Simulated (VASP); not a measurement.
**Zr: single point with HSE06**

The system is Zr.

```
CELL_PARAMETERS angstrom
3.23200 0.00000 0.00000
-1.61600 2.79899 0.00000
0.00000 0.00000 5.22421
ATOMIC_POSITIONS crystal
Zr 0.66667 0.33333 0.75000
Zr 0.33333 0.66667 0.25971
```

This cell differs from its parent crystal: last atom moved by 0.05 Å along z, cell strained by +1.5% along z.

```yaml
Program: VASP 6.6.1
Task: single point
Functional: HSE06
Potentials_or_basis: VASP PAW PBE potentials, release 64 (Zr_sv)
Cutoff: 510 eV
k_mesh: 8 × 8 × 4
Occupations: methfessel-paxton of order 2, width 0.05 eV
Spin: no spin polarisation
Tolerance_level: standard
Purpose: stress
Further_INCAR_settings: ALGO = Normal; EDIFF = 1e-06
Share_of_exact_exchange: 0.25
Grid_for_exact_exchange_PRECFOCK: Normal
Screening_parameter: 0.2 1/Å
```

The pressure is -0.5 GPa, the largest force is 0.161 eV/Å and the band gap on the k mesh is zero (bands 12 and 13 overlap by 1.62 eV).

Forces in eV/Å, atoms in the order of the input:
```
Zr   0.000  0.000  0.161
Zr   0.000  0.000 -0.161
```

Stress tensor (GPa, compression positive):
```
 0.42  0.00  0.00
 0.00  0.42  0.00
 0.00  0.00 -2.37
```

Levels at points of the mesh, in eV from the Fermi level:
| k point | band 9 | band 10 | band 11 | band 12 | band 13 | band 14 | band 15 | band 16 |
| --- | --- | --- | --- | --- | --- | --- | --- | --- |
| (0.00, 0.00, 0.00) | -6.70 | -3.55 | 0.63 | 1.29 | 1.29 | 1.40 | 2.06 | 2.06 |
| (0.50, 0.00, 0.00) | -3.01 | -2.99 | -2.47 | -0.61 | 0.99 | 1.14 | 1.82 | 5.68 |
| (0.00, 0.00, 0.50) | -4.81 | -4.76 | -0.24 | 0.26 | 1.23 | 1.23 | 1.27 | 1.27 |
| (0.50, 0.00, 0.50) | -3.32 | -3.27 | -1.33 | -1.14 | 1.58 | 1.63 | 2.71 | 2.99 |

Run time: 41 min on 2 MPI ranks on Intel(R) Xeon(R) 6975P-C (Granite Rapids), on a shared host, peak memory 0.28 GiB a rank.

Caveat: the cell differs from its parent crystal (last atom moved by 0.05 Å along z, cell strained by +1.5% along z); the PAW data sets were made with another functional, which shifts forces and pressure a little.
